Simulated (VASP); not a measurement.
Write the native input for VASP 6.6.1 that does the following.

```
Task                   : single point
Functional             : PBEsol
Potentials or basis    : VASP PAW PBE potentials, release 64 (Mg, Se)
Cutoff                 : 600 eV
k mesh                 : 8 × 8 × 8
Occupations            : gaussian, width 0.02 eV
Spin                   : no spin polarisation
Dipole correction      : no
Further INCAR settings : ALGO = Normal; EDIFF = 1e-06; NBANDS = 11
```

The structure of MgSe (v.bB) lies in POSCAR:

```
MgSe
1.0
    0.0000000000      2.9684320693      2.9684320693
    2.9684320693      0.0000000000      2.9684320693
    2.9684320693      2.9684320693      0.0000000000
Mg Se
1 1
Direct
    0.0000000000      0.0000000000      0.0000000000
    0.2500000000      0.2500000000      0.2500000000
```

One way to write it, as run:

INCAR

```
ALGO = Normal ; EDIFF = 1E-6
ENCUT = 600 ; GGA = PS
GGA_COMPAT = False ; ISIF = 2
ISMEAR = 0 ; LASPH = True
LCHARG = False ; LREAL = False
LWAVE = False ; NBANDS = 11
NELM = 120 ; PREC = Accurate
SIGMA = 0.02
```

KPOINTS

```
k-points
0
Gamma
  8 8 8
```

Potentials or basis: VASP PAW PBE potentials, release 64 (Mg, Se).

Launch:

```sh
$ cat potpaw_PBE.64/Mg/POTCAR potpaw_PBE.64/Se/POTCAR > POTCAR
$ mpirun -np 1 vasp_std > vasp.out
```

It gave:

```yaml
Pressure: 0.0 GPa
Band_gap_on_the_k_mesh: 2.52 eV, direct
```

Caveat: the PAW data sets were made with another functional, which shifts forces and pressure a little.

Wall time 18 s on 1 thread of Intel(R) Xeon(R) Platinum 8488C (Sapphire Rapids), with other jobs on the host, peak memory 0.21 GiB.
